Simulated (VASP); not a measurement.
Here is a VASP 6.6.1 calculation.

The input INCAR:

```
SYSTEM = BN
  ALGO = Normal
  EDIFF = 1E-6
  ENCUT = 600
  GGA = PE
  GGA_COMPAT = .False.
  ISIF = 2
  ISMEAR = 0
  LASPH = .True.
  LCHARG = .False.
  LREAL = .False.
  LWAVE = .False.
  NBANDS = 11
  NELM = 120
  PREC = Accurate
  SIGMA = 0.02
```

Contents of KPOINTS:

```
k-points
0
Gamma
  10 10 10
  0 0 0
```

The input POSCAR:

```
BN
1.0
    0.0000000000      1.7939223281      1.8229150122
    1.7939223281      0.0000000000      1.8229150122
    1.7939223281      1.7939223281      0.0000000000
B N
1 1
Direct
    0.0000000000      0.0000000000      0.0000000000
    0.2500000000      0.2500000000      0.2500000000
```

Potentials or basis: VASP PAW PBE potentials, release 64 (B, N).

Command:

```bash
$ cat potpaw_PBE.64/B/POTCAR potpaw_PBE.64/N/POTCAR > POTCAR
$ mpirun -np 1 vasp_std > vasp.out
```

Estimate the band gap on the k mesh.

4.32 eV (least direct gap 8.76 eV).

Predict the pressure.

5.6 GPa.

Stress tensor (GPa, compression positive):
```
 8.97  0.00  0.00
 0.00  8.97  0.00
 0.00  0.00 -1.18
```

Caveat: the cell differs from its parent crystal (strained cell); the stress differs along the axes, from -1 to 9 GPa. A k mesh can miss the band edges.

Cost: the PBE single point behind this (2 atoms in its input) needed 10 s of wall time on one MPI rank of Intel Xeon (Emerald Rapids). The host was shared with other jobs.
